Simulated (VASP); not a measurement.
A run of VASP 6.6.1 is set up as follows.

The input INCAR:

```
SYSTEM = BiOs
ALGO = Normal ; EDIFF = 1E-7
EDIFFG = -0.04 ; ENCUT = 600
GGA = PE ; GGA_COMPAT = .False.
IBRION = 2 ; ISIF = 3
ISMEAR = 0 ; LASPH = .True.
LCHARG = .False. ; LREAL = .False.
LWAVE = .False. ; NELM = 120
NELMIN = 4 ; NSW = 90
PREC = Accurate ; SIGMA = 0.1
```

The input KPOINTS:

```
k-points
0
Gamma
  6 6 6
  0 0 0
```

Contents of POSCAR:

```
BiOs
1.0
    3.4152491589      0.0000000000      0.0000000000
    0.0000000000      3.4152491589      0.0000000000
    0.0000000000      0.0000000000      3.4152491589
Bi Os
1 1
Direct
    0.5000000000      0.5000000000      0.5000000000
    0.0000000000      0.0000000000      0.0000000000
```

Potentials or basis: VASP PAW PBE potentials, release 64 (Bi_d, Os).

Launch:

```sh
$ cat potpaw_PBE.64/Bi_d/POTCAR potpaw_PBE.64/Os/POTCAR > POTCAR
$ mpirun -np 1 vasp_std > vasp.out
```

(1) Predict the band gap on the k mesh.

(2) What does it give for the relaxed cell?

(3) Predict the relaxed volume.

(4) What does it give for the space group after relaxing (to 0.1 Å)?

Answers

(1) zero (an odd number of electrons rules out a gap without spin polarisation).

(2) a = 3.418 Å, b = 3.418 Å, c = 3.418 Å, α = 90.00°, β = 90.00°, γ = 90.00°.

(3) 19.97 Å³/atom.

(4) Pm-3m (No. 221).

Caveat: spin-orbit coupling is left out, which moves the levels of the heavy elements.

Time and hardware: the PBE cell relaxation behind this (2 atoms in its input) took 28 s of wall time on one MPI rank of Intel Xeon 8481C. The host was shared with other jobs.
